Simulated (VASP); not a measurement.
# TiHg2 (Fm-3m) in VASP: a series of runs

TiHg2 is run at these levels: PBE; tasks: single point.

Everything below comes from runs of VASP 6.6.1. Logs are shortened: lines on timing, memory, paths and dates and some standing lists are left out, and cuts for length are marked.

## 1. The cell of the first run

The structure is cubic, space group Fm-3m (No. 225). The conventional cell has a = 6.523 Å, b = 6.523 Å, c = 6.523 Å, α = 90.00°, β = 90.00°, γ = 90.00°. Within 3.7 Å of Ti (site symmetry m-3m) lie 8 Hg at 2.82 Å. Within 3.7 Å of Hg (site symmetry -43m) lie 4 Ti at 2.82 Å and 6 Hg at 3.26 Å.

## 2. Single point, PBE

INCAR reads:

```
ALGO = Normal ; EDIFF = 1E-6
ENCUT = 500 ; GGA = PE
GGA_COMPAT = False ; ISIF = 2
ISMEAR = 0 ; LASPH = True
LCHARG = False ; LREAL = False
LWAVE = False ; NBANDS = 25
NELM = 120 ; PREC = Accurate
SIGMA = 0.1
```

KPOINTS reads:

```
k-points
0
Gamma
  6 6 6
```

POSCAR reads:

```
TiHg2
1.0
    0.0000000000      3.2614746799      3.2614746799
    3.2614746799      0.0000000000      3.2614746799
    3.2614746799      3.2614746799      0.0000000000
Ti Hg
1 2
Direct
    0.0000000000      0.0000000000      0.0000000000
    0.2500000000      0.2500000000      0.2500000000
    0.7500000000      0.7500000000      0.7500000000
```

Potentials or basis: VASP PAW PBE potentials, release 64 (Ti_sv, Hg).

Command:

```sh
$ cat potpaw_PBE.64/Ti_sv/POTCAR potpaw_PBE.64/Hg/POTCAR > POTCAR
$ mpirun -np 1 vasp_std > vasp.out
```

OUTCAR:

```text
EDIFF = 1E-6
   ENCUT = 500
   GGA = PE
   ISIF = 2
   ISMEAR = 0
   LASPH = True
   LREAL = False
   NELM = 120
   PREC = Accurate

 ion  position               nearest neighbor table
   1  0.000  0.000  0.000-   3 2.82   3 2.82   3 2.82   2 2.82   2 2.82   2 2.82   3 2.82   2 2.82

   2  0.250  0.250  0.250-   1 2.82   1 2.82   1 2.82   1 2.82   3 3.26   3 3.26   3 3.26   3 3.26
                             3 3.26   3 3.26
   3  0.750  0.750  0.750-   1 2.82   1 2.82   1 2.82   1 2.82   2 3.26   2 3.26   2 3.26   2 3.26
                             2 3.26   2 3.26

  LATTYP: Found a face centered cubic cell.
 ALAT       =     6.5229493598

  Lattice vectors:

 A1 = (   0.0000000000,   3.2614746799,   3.2614746799)
 A2 = (   3.2614746799,   0.0000000000,   3.2614746799)
 A3 = (   3.2614746799,   3.2614746799,   0.0000000000)

Analysis of symmetry for initial positions (statically):
=====================================================================
 Subroutine PRICEL returns:
 Original cell was already a primitive cell.

 Routine SETGRP: Setting up the symmetry group for a
 face centered cubic supercell.

 Subroutine GETGRP returns: Found 48 space group operations
 (whereof 48 operations were pure point group operations)
 out of a pool of 48 trial point group operations.

The static configuration has the point symmetry O_h .

Analysis of symmetry for dynamics (positions and initial velocities):
=====================================================================
 Subroutine PRICEL returns:
 Original cell was already a primitive cell.

 Routine SETGRP: Setting up the symmetry group for a
 face centered cubic supercell.

 Subroutine GETGRP returns: Found 48 space group operations
 (whereof 48 operations were pure point group operations)
 out of a pool of 48 trial point group operations.

The dynamic configuration has the point symmetry O_h .

 Subroutine INISYM returns: Found 48 space group operations
 (whereof 48 operations are pure point group operations),
 and found     1 'primitive' translations

----------------------------------------------------------------------------------------

                                     Primitive cell

  volume of cell :      69.3860
[... 76 lines left out ...]
   ISPIN  =      1    spin polarized calculation?
   LNONCOLLINEAR =      F non collinear calculations
   LSORBIT =      F    spin-orbit coupling
   LASPH  =      T    aspherical Exc in radial PAW
   ENCUT  =  500.0 eV  36.75 Ry    6.06 a.u.   8.41  8.41  8.41*2*pi/ulx,y,z
   NELM   =    120;   NELMIN=  2; NELMDL= -5     # of ELM steps
   EDIFF  = 0.1E-05   stopping-criterion for ELM
   LREAL  =      F    real-space projection
   EDIFFG = 0.1E-04   stopping-criterion for IOM
   NSW    =      0    number of steps for IOM
   IBRION =     -1    ionic relax: 0-MD 1-quasi-New 2-CG
   NFREE  =      0    steps in history (QN), initial steepest desc. (CG)
   ISIF   =      2    stress and relaxation
   ISYM   =      2    0-nonsym 1-usesym 2-fastsym
   POTIM  = 0.5000    time-step for ionic-motion
   TEBEG  =    0.0;   TEEND  =   0.0 temperature during run
   PSTRESS=    0.0 pullay stress
   NELECT =      36.0000    total number of electrons
   NUPDOWN=      -1.0000    fix difference up-down
   EMIN   =  10.00;   EMAX   =-10.00  energy-range for DOS
   EFERMI =   0.00;   METHOD = LEGACY
   ISMEAR =     0;   SIGMA  =   0.10  broadening in eV -4-tet -1-fermi 0-gaus
   EFERMI_NEDOS =   21; number of points for ismear=-14 and -15
   IALGO  =     38    algorithm
   IMIX   =      4    mixing-type and parameters
     AMIX     =   0.40;   BMIX     =  1.00
     AMIX_MAG =   1.60;   BMIX_MAG =  1.00
  volume/ion in A,a.u.               =      23.13       156.08
  Fermi-wavevector in a.u.,A,eV,Ry     =   1.315482  2.485901 23.544794  1.730494
  Thomas-Fermi vector in A             =   2.445662
   LORBIT       =      0    0 simple, 1 ext, 2 COOP (PROOUT), +10 PAW based schemes
   GGA     = PE    functional components
   LHFCALC =     F    Hartree Fock is set to
   AEXX    =    0.0000 exact exchange contribution
   IVDW    =     0    specifies the selected vdW correction
   LEPSILON=     F    determine dielectric tensor
   LRPA    =     F    only Hartree local field effects (RPA)
 non-spin polarized calculation
 Gauss-broadening in eV      SIGMA  =   0.10
  energy-cutoff  :      500.00
  volume of cell :       69.39
 maximum number of plane-waves:      1807
 NGX is ok and might be reduce to    36

 number of electron      36.0000000 magnetization

 Free energy of the ion-electron system (eV)
  ---------------------------------------------------
  ext. energy  EPLUGINS =         0.00000000
  ---------------------------------------------------
  free energy    TOTEN  =        -7.33774700 eV

  energy without entropy =       -7.32641276  energy(sigma->0) =       -7.33207988

 E-fermi :   3.8431     XC(G=0): -10.5638

 val. band max:        3.7111118869   @ k =   0.5000   0.3333   0.0000
 cond. band min:       3.8665953596   @ k =  -0.3333   0.3333   0.0000
 fundamental gap:      0.1554834727
 Fermi energy:         3.8431389287

 k-point     1 :       0.0000    0.0000    0.0000
  band No.  band energies     occupation
      1     -53.6467      2.00000
      2     -29.9167      2.00000
      3     -29.9167      2.00000
      4     -29.9167      2.00000
      5      -4.5426      2.00000
      6      -4.1519      2.00000
[... 437 lines left out ...]
     24       8.3867      0.00000
     25      11.3199      0.00000

------------------------ aborting loop because EDIFF is reached ----------------------------------------

  FORCE on cell =-STRESS in cart. coord.  units (eV):
  Direction    XX          YY          ZZ          XY          YZ          ZX
  --------------------------------------------------------------------------------------
  -------------------------------------------------------------------------------------
  Total        0.1257445      0.1257445      0.1257445      0.0000000     -0.0000000      0.0000000
  in kB        2.9035387      2.9035387      2.9035387      0.0000000     -0.0000000      0.0000000
  external PRESSURE =       2.9035387 kB  Pullay stress =       0.0000000 kB

 VOLUME and BASIS-vectors are now :
 -----------------------------------------------------------------------------
  energy-cutoff  :      500.00
  volume of cell :       69.39
      direct lattice vectors                 reciprocal lattice vectors
     0.000000000  3.261474680  3.261474680    -0.153304885  0.153304885  0.153304885
     3.261474680  0.000000000  3.261474680     0.153304885 -0.153304885  0.153304885
     3.261474680  3.261474680  0.000000000     0.153304885  0.153304885 -0.153304885

 POSITION                                       TOTAL-FORCE (eV/Angst)
 -----------------------------------------------------------------------------------
      0.00000      0.00000      0.00000         0.000000      0.000000     -0.000000
      1.63074      1.63074      1.63074        -0.000000     -0.000000      0.000000
      4.89221      4.89221      4.89221         0.000000      0.000000      0.000000
 -----------------------------------------------------------------------------------
    total drift:                                0.000000      0.000000      0.000000

  FREE ENERGIE OF THE ION-ELECTRON SYSTEM (eV)
  ---------------------------------------------------
  free  energy   TOTEN  =        -7.3377470005 eV

  energy  without entropy=       -7.3264127561  energy(sigma->0) =       -7.33207988
```

stdout:

```text
POSCAR found type information on POSCAR TiHg
 POSCAR found :  2 types and       3 ions
 scaLAPACK will be used
 LDA part: xc-table for (Slater+PW92), standard interpolation
 POSCAR, INCAR and KPOINTS ok, starting setup
 FFT: planning ... GRIDC
 FFT: planning ... GRID_SOFT
 FFT: planning ... GRID
 WAVECAR not read
 entering main loop
```

It took 32 s on 1 thread of Intel Xeon 8481C, shared host; peak memory 0.21 GiB.

What came out:

| Quantity | Value |
| --- | --- |
| Free energy | -7.3377 eV |
| Pressure | 0.3 GPa |
| Band gap on the k mesh | zero (bands 18 and 19 overlap by 0.57 eV) |

Levels at points of the mesh, in eV from the Fermi level:
| k point | band 15 | band 16 | band 17 | band 18 | band 19 | band 20 | band 21 | band 22 |
| --- | --- | --- | --- | --- | --- | --- | --- | --- |
| (0.00, 0.00, 0.00) | -6.16 | -0.82 | -0.82 | -0.82 | 0.92 | 0.92 | 1.21 | 5.82 |
| (0.50, 0.00, 0.00) | -5.72 | -5.18 | -0.16 | -0.16 | 0.86 | 0.86 | 0.86 | 3.75 |
| (0.50, 0.50, 0.00) | -4.18 | -2.93 | -2.80 | 0.10 | 0.10 | 0.60 | 0.74 | 0.74 |

Caveat: spin-orbit coupling is left out, which moves the levels of the heavy elements.

## 3. Single point, PBE

This run uses another cell than the first one, of 21.10 Å³/atom.

INCAR reads:

```
SYSTEM = TiHg2
  PREC = Accurate
  ENCUT = 500
  EDIFF = 1E-6
  ISMEAR = 0
  SIGMA = 0.1
  LREAL = .FALSE.
  LASPH = .TRUE.
  NELM = 120
  ALGO = Normal
  ISIF = 2
  LWAVE = .FALSE.
  LCHARG = .FALSE.
  GGA = PE
  NBANDS = 25
  GGA_COMPAT = .FALSE.
```

KPOINTS reads:

```
Automatic mesh
0
G
  6 6 6
  0 0 0
```

POSCAR reads:

```
TiHg2
1.0
    0.0000000000      3.1633531805      3.1633531805
    3.1633531805      0.0000000000      3.1633531805
    3.1633531805      3.1633531805      0.0000000000
Ti Hg
1 2
Direct
    0.0000000000      0.0000000000      0.0000000000
    0.2500000000      0.2500000000      0.2500000000
    0.7500000000      0.7500000000      0.7500000000
```

Potentials or basis: VASP PAW PBE potentials, release 64 (Ti_sv, Hg).

Command:

```sh
$ cat potpaw_PBE.64/Ti_sv/POTCAR potpaw_PBE.64/Hg/POTCAR > POTCAR
$ mpirun -np 1 vasp_std > vasp.out
```

It took 19 s on 1 thread of Intel Xeon 8481C, shared host; peak memory 0.21 GiB.

Results (log left out):

```
Free energy            : -7.1845 eV
Pressure               : 8.3 GPa
Band gap on the k mesh : zero (bands 18 and 19 overlap by 0.66 eV)
```

Levels at points of the mesh, in eV from the Fermi level:
```tsv
k point	band 14	band 15	band 16	band 17	band 18	band 19	band 20	band 21	band 22	band 23
(0.00, 0.00, 0.00)	-6.21	-6.21	-0.95	-0.95	-0.95	1.03	1.03	1.79	6.30	6.30
(0.50, 0.00, 0.00)	-7.30	-6.07	-5.46	-0.18	-0.18	0.97	0.97	1.02	4.10	4.10
(0.50, 0.50, 0.00)	-6.25	-4.16	-3.25	-2.77	0.01	0.01	0.60	0.85	0.85	1.58
```

Caveat: the cell stands under pressure; spin-orbit coupling is left out, which moves the levels of the heavy elements.

The gap in the log of VASP goes by the Fermi energy; the results here count the filled bands.